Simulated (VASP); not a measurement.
# Ba8Cu5Se2O12 (a cell with a defect) in VASP: notebook

The runs below take Ba8Cu5Se2O12 (a cell with a defect) through single point, with PBE.

Program: VASP 6.6.1. These are calculated values, not measurements. Logs are shortened: lines on timing, memory, paths and dates and some standing lists are left out, and cuts for length are marked.

**1. The cell of the first run**

The cell holds a defect, 27 atoms: a = 8.017 Å, b = 8.017 Å, c = 8.017 Å, α = 90.00°, β = 90.00°, γ = 90.00°.

**2. Single point, PBE**

Contents of INCAR:

```
  ALGO = Normal
  EDIFF = 1E-6
  ENCUT = 520
  GGA = PE
  GGA_COMPAT = False
  ISIF = 2
  ISMEAR = -1
  LASPH = True
  LCHARG = True
  LELF = True
  LREAL = False
  LVHAR = True
  LWAVE = False
  NBANDS = 128
  NELECT = 220.0
  NELM = 120
  PREC = Accurate
  SIGMA = 0.05
```

Contents of KPOINTS:

```
k-points
0
Gamma
  1 1 1
```

Contents of POSCAR:

```
Ba8Cu5Se2O12
1.0
    8.0174350000      0.0000000000      0.0000000000
    0.0000000000      8.0174350000      0.0000000000
    0.0000000000      0.0000000000      8.0174350000
Ba Cu Se O
8 5 2 12
Direct
    0.2506038403      0.7739881895      0.2574389440
    0.7598689606      0.2496933246      0.2722317050
    0.2448538716      0.2352498025      0.7452508190
    0.2206191881      0.2408625701      0.2780440378
    0.7734643312      0.2576010906      0.7200806742
    0.2376820018      0.7551417629      0.7223008356
    0.7418706856      0.7515246460      0.2492817216
    0.7635733872      0.7520110858      0.7270529789
    0.0246338137      0.4685787911     -0.0077456194
    0.5110487332      0.0085314069      0.0017461944
    0.5126327809     -0.0056626589      0.5150899259
    0.0014094283      0.5250557067      0.4944598865
    0.4993741764      0.4896952704      0.0354726917
   -0.0187965353     -0.0216153920      0.0080699126
    0.4839951930      0.5083171862      0.4902066559
    0.4875998371      0.0313317164      0.2325432012
   -0.0096664332      0.5179960923      0.2444921599
    0.2529237842      0.4829599492      0.0723797574
    0.2702111087      0.0023324168      0.5490534067
    0.4849555999      0.2365968667     -0.0017836128
    0.0021453245      0.2747137956      0.5036149342
    0.0432432567      0.5010455339      0.7583722225
    0.5673884478     -0.0244591942      0.7592952110
    0.7418956312     -0.0203681102      0.4516781240
    0.7580853477      0.4711856099     -0.0132211861
   -0.0297975599      0.7723417776      0.4995986871
    0.4719713973      0.7370437054      0.0406364380
```

Potentials or basis: VASP PAW PBE potentials, release 64 (Ba_sv, Cu, Se, O).

Run with:

```bash
$ cat potpaw_PBE.64/Ba_sv/POTCAR potpaw_PBE.64/Cu/POTCAR potpaw_PBE.64/Se/POTCAR potpaw_PBE.64/O/POTCAR > POTCAR
$ mpirun -np 1 vasp_gam > vasp.out
```

OUTCAR:

```text
EDIFF = 1E-6
   ENCUT = 520
   GGA = PE
   ISIF = 2
   ISMEAR = -1
   LASPH = True
   LREAL = False
   NELECT = 220.0
   NELM = 120
   PREC = Accurate

 ion  position               nearest neighbor table
   1  0.251  0.774  0.257-  27 2.50  18 2.77  16 2.81  17 2.93  26 2.97  19 2.97  14 3.37  15 3.39
                            12 3.40  11 3.44  10 3.48  13 3.51   9 3.71   6 3.73   4 3.75   7 3.94
   2  0.760  0.250  0.272-  24 2.60  21 2.69  16 2.82  17 2.84  25 2.90  20 3.11  13 3.42  12 3.43
                            11 3.45  15 3.50  14 3.52  10 3.52   9 3.55   5 3.59   4 3.70   7 4.00
   3  0.245  0.235  0.745-  19 2.45  22 2.68  21 2.76  20 2.80   9 3.25  18 3.29  23 3.32  11 3.43
                            10 3.48  15 3.56  14 3.63  12 3.64  13 3.71   4 3.75   5 3.79   6 3.85
   4  0.221  0.241  0.278-  21 2.53  18 2.56  16 2.75  17 2.90  19 2.92  20 3.09   9 3.32  12 3.36
                            15 3.46  13 3.57  14 3.58  11 3.61   2 3.70  10 3.71   3 3.75   1 3.75
   5  0.773  0.258  0.720-  21 2.53  25 2.74  23 2.82  22 2.93  24 3.11  20 3.22  12 3.35  11 3.40
                             9 3.42  15 3.58   2 3.59  14 3.62  10 3.68   3 3.79   8 3.97   8 4.05
   6  0.238  0.755  0.722-  19 2.43  22 2.58  26 2.79  27 3.17  23 3.19  12 3.21  15 3.36  11 3.36
                            14 3.56   9 3.59   1 3.73  10 3.74   8 3.80   3 3.85   3 4.17   8 4.22
   7  0.742  0.752  0.249-  24 2.44  26 2.72  17 2.73  27 2.74  16 3.03  25 3.08  14 3.28  13 3.34
                            12 3.39  10 3.41  11 3.42  15 3.44   8 3.83   1 3.94   2 4.00   2 4.03
   8  0.764  0.752  0.727-  23 2.40  26 2.47  24 2.87  22 3.02  25 3.07  12 3.23  11 3.27  14 3.38
                            15 3.53  10 3.63   9 3.75   6 3.80   7 3.83   5 3.97   5 4.05   7 4.19
   9  0.025  0.469  0.992-  22 1.90  18 1.94  17 2.08  25 2.14   3 3.25   4 3.32   5 3.42   2 3.55
                             6 3.59   1 3.71   8 3.75
  10  0.511  0.009  0.002-  20 1.84  16 1.87  23 2.01  27 2.22   7 3.41   3 3.48   1 3.48   2 3.52
                             8 3.63   5 3.68   4 3.71   6 3.74
  11  0.513  0.994  0.515-  24 1.91  19 1.96  23 2.01  16 2.29   8 3.27   6 3.36   5 3.40   7 3.42
                             3 3.43   1 3.44   2 3.45   4 3.61
  12  0.001  0.525  0.494-  26 2.00  17 2.01  21 2.01  22 2.15   6 3.21   8 3.23   5 3.35   4 3.36
                             7 3.39   1 3.40   2 3.43   3 3.64
  13  0.499  0.490  0.035-  27 2.00  18 2.00  20 2.05  25 2.12   7 3.34   2 3.42   1 3.51   4 3.57
                             3 3.71
  14  0.981  0.978  0.008-   7 3.28   1 3.37   8 3.38   2 3.52   6 3.56   4 3.58   5 3.62   3 3.63

  15  0.484  0.508  0.490-   6 3.36   1 3.39   7 3.44   4 3.46   2 3.50   8 3.53   3 3.56   5 3.58

  16  0.488  0.031  0.233-  10 1.87  11 2.29   4 2.75   1 2.81   2 2.82   7 3.03
  17  0.990  0.518  0.244-  12 2.01   9 2.08   7 2.73   2 2.84   4 2.90   1 2.93
  18  0.253  0.483  0.072-   9 1.94  13 2.00   4 2.56   1 2.77   3 3.29
  19  0.270  0.002  0.549-  11 1.96   6 2.43   3 2.45   4 2.92   1 2.97
  20  0.485  0.237  0.998-  10 1.84  13 2.05   3 2.80   4 3.09   2 3.11   5 3.22
  21  0.002  0.275  0.504-  12 2.01   5 2.53   4 2.53   2 2.69   3 2.76
  22  0.043  0.501  0.758-   9 1.90  12 2.15   6 2.58   3 2.68   5 2.93   8 3.02
  23  0.567  0.976  0.759-  11 2.01  10 2.01   8 2.40   5 2.82   6 3.19   3 3.32
  24  0.742  0.980  0.452-  11 1.91   7 2.44   2 2.60   8 2.87   5 3.11
  25  0.758  0.471  0.987-  13 2.12   9 2.14   5 2.74   2 2.90   8 3.07   7 3.08
  26  0.970  0.772  0.500-  12 2.00   8 2.47   7 2.72   6 2.79   1 2.97
  27  0.472  0.737  0.041-  13 2.00  10 2.22   1 2.50   7 2.74   6 3.17

  LATTYP: Found a simple cubic cell.
 ALAT       =     8.0174350000

  Lattice vectors:

 A1 = (   8.0174350000,   0.0000000000,   0.0000000000)
 A2 = (   0.0000000000,   8.0174350000,   0.0000000000)
 A3 = (   0.0000000000,   0.0000000000,   8.0174350000)

Analysis of symmetry for initial positions (statically):
=====================================================================
 Subroutine PRICEL returns:
 Original cell was already a primitive cell.

 Routine SETGRP: Setting up the symmetry group for a
 simple cubic supercell.

 Subroutine GETGRP returns: Found  1 space group operations
 (whereof  1 operations were pure point group operations)
 out of a pool of 48 trial point group operations.

The static configuration has the point symmetry C_1 .

Analysis of symmetry for dynamics (positions and initial velocities):
=====================================================================
 Subroutine PRICEL returns:
 Original cell was already a primitive cell.

 Routine SETGRP: Setting up the symmetry group for a
 simple cubic supercell.

 Subroutine GETGRP returns: Found  1 space group operations
 (whereof  1 operations were pure point group operations)
 out of a pool of 48 trial point group operations.

The dynamic configuration has the point symmetry C_1 .

 Subroutine INISYM returns: Found  1 space group operations
 (whereof  1 operations are pure point group operations),
 and found     1 'primitive' translations

----------------------------------------------------------------------------------------

                                     Primitive cell

  volume of cell :     515.3548

  direct lattice vectors                    reciprocal lattice vectors
     8.017435000  0.000000000  0.000000000     0.124728171  0.000000000  0.000000000
     0.000000000  8.017435000  0.000000000     0.000000000  0.124728171  0.000000000
     0.000000000  0.000000000  8.017435000     0.000000000  0.000000000  0.124728171

  length of vectors
     8.017435000  8.017435000  8.017435000     0.124728171  0.124728171  0.124728171

  position of ions in fractional coordinates (direct lattice)
     0.250603840  0.773988190  0.257438944
     0.759868961  0.249693325  0.272231705
     0.244853872  0.235249803  0.745250819
     0.220619188  0.240862570  0.278044038
     0.773464331  0.257601091  0.720080674
     0.237682002  0.755141763  0.722300836
[... 19 lines left out ...]
     0.970202440  0.772341778  0.499598687
     0.471971397  0.737043705  0.040636438

  ion indices of the primitive-cell ions
   primitive index   ion index
                 1           1
                 2           2
                 3           3
                 4           4
                 5           5
                 6           6
[... 19 lines left out ...]
                26          26
                27          27

----------------------------------------------------------------------------------------

 KPOINTS: k-points

Automatic generation of k-mesh.
 Grid dimensions read from file:
 generate k-points for:    1    1    1

 Generating k-lattice:

  Cartesian coordinates                     Fractional coordinates (reciprocal lattice)
     0.124728171  0.000000000  0.000000000     1.000000000  0.000000000  0.000000000
     0.000000000  0.124728171  0.000000000     0.000000000  1.000000000  0.000000000
     0.000000000  0.000000000  0.124728171     0.000000000  0.000000000  1.000000000

  Length of vectors
     0.124728171  0.124728171  0.124728171

  Shift w.r.t. Gamma in fractional coordinates (k-lattice)
     0.000000000  0.000000000  0.000000000

 Subroutine IBZKPT returns following result:
 ===========================================

 Found      1 irreducible k-points:

 Following reciprocal coordinates:
            Coordinates               Weight
  0.000000  0.000000  0.000000      1.000000
   k-points           NKPTS =      1   k-points in BZ     NKDIM =      1   number of bands    NBANDS=    128
   number of dos      NEDOS =    301   number of ions     NIONS =     27
   total plane-waves  NPLWV = 216000
   dimension x,y,z NGX =    60 NGY =   60 NGZ =   60
   dimension x,y,z NGXF=   120 NGYF=  120 NGZF=  120
   ions per type =               8   5   2  12
   NGX,Y,Z   is equivalent  to a cutoff of  12.44, 12.44, 12.44 a.u.
   NGXF,Y,Z  is equivalent  to a cutoff of  24.88, 24.88, 24.88 a.u.
 SYSTEM =  unknown system
   PREC   = accura    normal or accurate (medium, high low for compatibility)
   ISTART =      0    job   : 0-new  1-cont  2-samecut
   ICHARG =      2    charge: 1-file 2-atom 10-const
   ISPIN  =      1    spin polarized calculation?
   LNONCOLLINEAR =      F non collinear calculations
   LSORBIT =      F    spin-orbit coupling
   LASPH  =      T    aspherical Exc in radial PAW
   ENCUT  =  520.0 eV  38.22 Ry    6.18 a.u.  14.91 14.91 14.91*2*pi/ulx,y,z
   NELM   =    120;   NELMIN=  2; NELMDL= -5     # of ELM steps
   EDIFF  = 0.1E-05   stopping-criterion for ELM
   LREAL  =      F    real-space projection
[... 7 lines left out ...]
   TEBEG  =    0.0;   TEEND  =   0.0 temperature during run
   PSTRESS=    0.0 pullay stress
   NELECT =     220.0000    total number of electrons
   NUPDOWN=      -1.0000    fix difference up-down
   EMIN   =  10.00;   EMAX   =-10.00  energy-range for DOS
   EFERMI =   0.00;   METHOD = LEGACY
   ISMEAR =    -1;   SIGMA  =   0.05  broadening in eV -4-tet -1-fermi 0-gaus
   EFERMI_NEDOS =   21; number of points for ismear=-14 and -15
   IALGO  =     38    algorithm
   IMIX   =      4    mixing-type and parameters
     AMIX     =   0.40;   BMIX     =  1.00
     AMIX_MAG =   1.60;   BMIX_MAG =  1.00
  volume/ion in A,a.u.               =      19.09       128.81
  Fermi-wavevector in a.u.,A,eV,Ry     =   1.232670  2.329409 20.673728  1.519476
  Thomas-Fermi vector in A             =   2.367431
   LORBIT       =      0    0 simple, 1 ext, 2 COOP (PROOUT), +10 PAW based schemes
   GGA     = PE    functional components
   LHFCALC =     F    Hartree Fock is set to
   AEXX    =    0.0000 exact exchange contribution
   IVDW    =     0    specifies the selected vdW correction
   LEPSILON=     F    determine dielectric tensor
   LRPA    =     F    only Hartree local field effects (RPA)
 non-spin polarized calculation
  energy-cutoff  :      520.00
  volume of cell :      515.35
 maximum number of plane-waves:      6975
 NGX is ok and might be reduce to    60
   NGX = 29   NGY = 29   NGZ = 29

 number of electron     220.0000003 magnetization

 Free energy of the ion-electron system (eV)
  ---------------------------------------------------
  ext. energy  EPLUGINS =         0.00000000
  ---------------------------------------------------
  free energy    TOTEN  =      -140.53506630 eV

  energy without entropy =     -140.48981478  energy(sigma->0) =     -140.51244054

 E-fermi :   2.3722     XC(G=0):  -9.7850

 val. band max:        2.2041132543   @ k =   0.0000   0.0000   0.0000
 cond. band min:       2.5181884918   @ k =   0.0000   0.0000   0.0000
 fundamental gap:      0.3140752374
 Fermi energy:         2.3722255539

 k-point     1 :       0.0000    0.0000    0.0000
  band No.  band energies     occupation
      1     -24.1116      2.00000
      2     -23.9308      2.00000
      3     -23.8466      2.00000
      4     -23.8266      2.00000
      5     -23.7069      2.00000
      6     -23.6137      2.00000
[... 114 lines left out ...]
    121       6.3197      0.00000
    122       6.3902      0.00000
 [bands above 122 left out]

------------------------ aborting loop because EDIFF is reached ----------------------------------------

  FORCE on cell =-STRESS in cart. coord.  units (eV):
  Direction    XX          YY          ZZ          XY          YZ          ZX
  --------------------------------------------------------------------------------------
  -------------------------------------------------------------------------------------
  Total        6.8171690      7.7388575      6.5118501     -1.1034318     -0.0818207     -0.4628583
  in kB       21.1937740     24.0591948     20.2445737     -3.4304391     -0.2543709     -1.4389718
  external PRESSURE =      21.8325142 kB  Pullay stress =       0.0000000 kB

 VOLUME and BASIS-vectors are now :
 -----------------------------------------------------------------------------
  energy-cutoff  :      520.00
  volume of cell :      515.35
      direct lattice vectors                 reciprocal lattice vectors
     8.017435000  0.000000000  0.000000000     0.124728171  0.000000000  0.000000000
     0.000000000  8.017435000  0.000000000     0.000000000  0.124728171  0.000000000
     0.000000000  0.000000000  8.017435000     0.000000000  0.000000000  0.124728171

 POSITION                                       TOTAL-FORCE (eV/Angst)
 -----------------------------------------------------------------------------------
      2.00920      6.20540      2.06400        -0.712948     -0.235311     -0.076294
      6.09220      2.00190      2.18260        -0.288461      0.047698     -0.856369
      1.96310      1.88610      5.97500         0.313072      0.574923      0.560460
      1.76880      1.93110      2.22920         0.703073     -0.290843     -0.411084
      6.20120      2.06530      5.77320        -0.547947     -0.206742      1.091293
      1.90560      6.05430      5.79100         0.387552     -0.220755      1.080938
[... 19 lines left out ...]
      7.77854      6.19220      4.00550         1.105307     -2.251290     -0.074682
      3.78400      5.90920      0.32580         0.872808      0.158290     -0.455093
 -----------------------------------------------------------------------------------
    total drift:                                0.001424      0.000919     -0.001992

  FREE ENERGIE OF THE ION-ELECTRON SYSTEM (eV)
  ---------------------------------------------------
  free  energy   TOTEN  =      -140.5350662996 eV

  energy  without entropy=     -140.4898147805  energy(sigma->0) =     -140.51244054
```

Wall time 4.7 min (1 thread of Intel Xeon (Emerald Rapids), shared host); peak memory 0.52 GiB.

Results:

```
Free energy   : -140.5351 eV
Largest force : 2.537 eV/Å
```

Forces on the atoms (eV/Å):
```
Ba  -0.713 -0.235 -0.076
Ba  -0.288  0.048 -0.856
Ba   0.313  0.575  0.560
Ba   0.703 -0.291 -0.411
Ba  -0.548 -0.207  1.091
Ba   0.388 -0.221  1.081
Ba   0.475 -0.461 -0.632
Ba   0.196 -0.840  0.734
Cu  -1.137  1.412  1.774
Cu   0.148 -1.400 -0.310
Cu  -0.210  0.135 -0.920
Cu   0.145 -0.371  0.006
Cu  -0.561 -0.441 -0.647
Se   0.320  0.555 -0.366
Se   0.218 -0.407  0.336
O   -0.454 -0.051  1.222
O   -0.550 -0.406  0.202
O    0.632  0.160 -0.630
O    1.574  0.046 -1.092
O    0.159  1.444 -0.920
O   -0.193  1.301 -0.078
O   -0.233 -0.235 -0.677
O   -1.115  1.131  0.468
O   -1.265  0.831  1.304
O    0.017  0.018 -0.632
O    1.105 -2.251 -0.075
O    0.873  0.158 -0.455
```

Caveat: the k points lie up to 0.78 Å⁻¹ apart; the cell carries a net charge on a neutralising background, which shifts energy and pressure; the cell is charged against a uniform background, so pressure and absolute levels hang on convention; spin-orbit coupling is left out, which moves the levels of the heavy elements.

**3. Single point, PBE**

Contents of INCAR:

```
  PREC = Accurate
  ENCUT = 520
  EDIFF = 1E-6
  ISMEAR = -1
  SIGMA = 0.05
  LREAL = F
  LASPH = T
  NELM = 120
  ALGO = Normal
  ISIF = 2
  LWAVE = F
  LCHARG = F
  GGA = PE
  NELECT = 220.0
  NBANDS = 128
  GGA_COMPAT = F
```

Contents of KPOINTS:

```
Automatic mesh
0
Gamma
  1 1 1
```

Contents of POSCAR:

```
Ba8Cu5Se2O12
1.0
    8.0174350000      0.0000000000      0.0000000000
    0.0000000000      8.0174350000      0.0000000000
    0.0000000000      0.0000000000      8.0174350000
Ba Cu Se O
8 5 2 12
Direct
    0.2399894729      0.7650202340      0.2842180822
    0.7571124680      0.2563662817      0.2658580955
    0.2322812720      0.2361603181      0.7012716661
    0.2413739556      0.2400268914      0.2511775898
    0.7432925867      0.2513646821      0.7437914994
    0.2436689540      0.7488804088      0.7404862029
    0.7588087711      0.7507887498      0.2510902801
    0.7729778913      0.7726535981      0.7438164450
   -0.0046897792      0.4833216609      0.0020829604
    0.4793677778     -0.0158529505      0.0097786886
    0.5130693295      0.0044278501      0.5116599012
   -0.0182352585      0.5149527249      0.4832343511
    0.5055856393      0.4891090480      0.0171750691
    0.0260182964     -0.0225508532      0.0096913789
    0.5094646854      0.5083670775      0.5087911533
    0.5068703395      0.0288496258      0.2564411186
    0.0027564926      0.5353208352      0.2380187678
    0.2486081895      0.4648120003      0.0069348863
    0.2571271236     -0.0127846375      0.5097390874
    0.5566368795      0.2390914301     -0.0161398253
    0.0229998746      0.2625527990      0.4522019823
    0.0267541926      0.4724079459      0.7314808290
    0.5017689573     -0.0131463492      0.7544807036
    0.7480946213      0.0005612768      0.5084419144
    0.7696476492      0.5232471482      0.0058871696
   -0.0712821495      0.7563391534      0.4941480661
    0.4437454123      0.7257932244      0.0289992997
```

Potentials or basis: VASP PAW PBE potentials, release 64 (Ba_sv, Cu, Se, O).

Run with:

```bash
$ cat potpaw_PBE.64/Ba_sv/POTCAR potpaw_PBE.64/Cu/POTCAR potpaw_PBE.64/Se/POTCAR potpaw_PBE.64/O/POTCAR > POTCAR
$ mpirun -np 1 vasp_gam > vasp.out
```

Wall time 3.3 min (1 thread of Intel Xeon 8481C, shared host); peak memory 0.52 GiB.

The run converged. Its results:

| Item | Value |
| --- | --- |
| Free energy | -140.6141 eV |
| Largest force | 3.078 eV/Å |

Forces in eV/Å, atoms in the order of the input:
```
Ba   0.176 -0.331 -0.684
Ba  -0.354 -0.722 -0.259
Ba   0.295  0.127  1.072
Ba   0.787  0.164 -0.891
Ba   0.477  0.001 -0.206
Ba   0.389 -0.146  0.634
Ba  -1.235  0.804 -0.855
Ba  -1.005 -0.165  0.893
Cu   2.276  0.614 -0.596
Cu   1.064  0.774 -0.306
Cu  -0.979 -0.427 -0.602
Cu   0.746 -0.822  0.147
Cu  -0.394  0.046 -0.766
Se  -0.168  0.491 -0.307
Se  -0.014 -0.273 -0.056
O   -0.189 -0.404  0.134
O   -0.236 -0.229  0.708
O   -0.189 -0.900 -0.057
O    1.581 -0.243 -0.070
O   -0.843  0.367  0.613
O   -0.838  1.725  0.923
O   -1.170  0.678  0.184
O    0.048 -0.684  0.390
O   -1.304  1.017  0.085
O   -1.675 -0.158 -0.437
O    2.268 -2.047  0.374
O    0.484  0.743 -0.065
```

Levels at points of the mesh, in eV from the Fermi level:
| k point | band 106 | band 107 | band 108 | band 109 | band 110 | band 111 | band 112 | band 113 | band 114 | band 115 |
| --- | --- | --- | --- | --- | --- | --- | --- | --- | --- | --- |
| (0.00, 0.00, 0.00) | -0.39 | -0.33 | -0.29 | -0.17 | -0.15 | 0.12 | 0.82 | 1.68 | 2.39 | 2.77 |

Caveat: the k points lie up to 0.78 Å⁻¹ apart; the cell carries a net charge on a neutralising background, which shifts energy and pressure; the cell is charged against a uniform background, so pressure and absolute levels hang on convention; spin-orbit coupling is left out, which moves the levels of the heavy elements.

(Continued in part 2 of 3.)
